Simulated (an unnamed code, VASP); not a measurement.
**Pt2C in VASP and in the unnamed code**

```
Pt C
1.0
     3.47156    0.00000    0.00000
     0.00000    3.47156    0.00000
     0.00000    0.00000    3.51035
Pt C
2 1
Cartesian
  1.7358 0.0000 2.6023
  0.0000 1.7358 0.9080
  0.0000 0.0000 0.0000
```

Change from the starting cell: species swapped into the Ta2H type (P-4m2, No. 115).

Alike in both runs: task single point; functional PBE; k mesh 6 × 6 × 6; occupations gaussian, width 0.1 eV; no spin polarisation.

|  | VASP | unnamed code |
| --- | --- | --- |
| version | VASP 6.6.1 | unnamed code |
| potentials or method | VASP PAW PBE potentials, release 64 (Pt, C) | scalar-relativistic, plane waves, PAW |
| plane-wave cutoff (eV) | 520 | 420 |
| valence electrons in the cell | 24 | 40 |

VASP gave:

```
gap on the k mesh at the Fermi level (eV)                     : none
pressure (GPa)                                                : 4.5
traceless stress, the component that is largest in VASP (GPa) : 8.13
rms of the force components (eV/Å)                            : 0.775
```

Q: What did the unnamed code give for the same quantities?

A: gap on the k mesh at the Fermi level (eV): none; pressure (GPa): 4.1; traceless stress, the component that is largest in VASP (GPa): 8.42; rms of the force components (eV/Å): 0.746.

Atom by atom the forces differ by 0.029 eV/Å (rms over components). A gap of «none» marks a metal or a gap that the smearing closes. VASP's potentials hold 24 valence electrons a cell and the unnamed code's 40, so a difference there can come from the potentials and not from the codes.

Neither program's run includes spin-orbit coupling.

Cost of the runs:

|  | VASP | unnamed code |
| --- | --- | --- |
| wall time | not given | 3 s |
| run on | 1 core | 1 thread |
| processor | virtual AMD Turin | Arm Neoverse V1 |
| launch command | `mpirun -np 1 vasp_std > vasp.out` | `dft run input.yaml --threads 1 --pin off --max-ram 2560MiB --backend cpu --events-out ev --progress --plain --runs-dir out` |

Each run was timed once on a shared host, so it is rough. A run may also have computed things that aren't shown. The unnamed code was a development build.
